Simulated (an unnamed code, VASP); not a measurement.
**TaN in VASP and in the unnamed code**

Contents of INCAR:

```
SYSTEM = TaN
PREC = Accurate
ENCUT = 600
EDIFF = 1E-6
ISMEAR = 0
SIGMA = 0.15
LREAL = .FALSE.
LASPH = .TRUE.
NELM = 120
ALGO = Normal
ISIF = 2
LWAVE = .FALSE.
LCHARG = .TRUE.
GGA = CA
LELF = .TRUE.
LVHAR = .TRUE.
NBANDS = 16
GGA_COMPAT = .FALSE.
```

KPOINTS

```
regular mesh
0
G
  18 18 18
  0 0 0
```

The input POSCAR:

```
TaN
1.0
    0.0000000000      2.1738356505      2.1738356505
    2.1738356505      0.0000000000      2.1738356505
    2.1738356505      2.1738356505      0.0000000000
Ta N
1 1
Direct
    0.4967417379      0.5032582621      0.5032582621
    0.0420914985     -0.0420914985     -0.0420914985
```

Input for the unnamed code:

```yaml
crystal:
  lattice:
    - [0.0, 2.1738356505, 2.1738356505]
    - [2.1738356505, 0.0, 2.1738356505]
    - [2.1738356505, 2.1738356505, 0.0]
  atoms:
    - { symbol: Ta, position: [0.4967417379, 0.5032582621, 0.5032582621] }
    - { symbol: "N", position: [0.0420914985, -0.0420914985, -0.0420914985] }
basis:
  ecutwfc: 520.0
kpoints:
  mp_grid: { grid: [18, 18, 18] }
hamiltonian:
  xc: lda
  pseudopotentials: { kind: paw, paw: { folder: soft_1 } }
scf:
  occupations: { method: gaussian, width: 0.15 }
output:
  forces: true
  stress: true
  eigenvalues: true
```

Change from the starting cell: mode 4 frozen in at -0.183 Å and mode 6 at +0.000 Å (largest displacements).

Alike in both runs: task single point; functional LDA; k mesh 18 × 18 × 18; occupations gaussian, width 0.15 eV; no spin polarisation.

|  | VASP | unnamed code |
| --- | --- | --- |
| version | VASP 6.6.1 | unnamed code |
| potentials or method | VASP PAW LDA potentials, release 64 (Ta_sv_GW, N), cutoff 600 eV | scalar-relativistic, plane waves, PAW |
| valence electrons in the cell | 18 | 18 |

```csv
,VASP,unnamed code,unnamed code less VASP
gap on the k mesh at the Fermi level (eV),none,none,-
pressure (GPa),8.8,7.4,-1.48
"traceless stress, the component that is largest in VASP (GPa)",14.81,14.60,-0.209
rms of the force components (eV/Å),1.326,1.303,-0.0227
```

LDA's correlation is that of Perdew and Zunger in VASP and of Perdew and Wang (1992) in the unnamed code. Atom by atom the forces differ by 0.023 eV/Å (rms over components). A gap of «none» marks a metal or a gap that the smearing closes.

Neither program's run includes spin-orbit coupling.

Run times:

|  | VASP | unnamed code |
| --- | --- | --- |
| wall time | not given | 12 s |
| run on | 1 core | 1 thread |
| processor | Intel Xeon Platinum 8488C (Sapphire Rapids) | AMD EPYC 7R43 (Zen 3) |
| launch command | `mpirun -np 1 vasp_std > vasp.out` | `dft run input.yaml --threads 1 --pin off --max-ram 2048MiB --backend cpu --events-out ev --progress --plain --runs-dir out` |

Each time is that of a single run on a shared host, so it is rough. A time includes anything else that the run computed. The unnamed code was a development build.
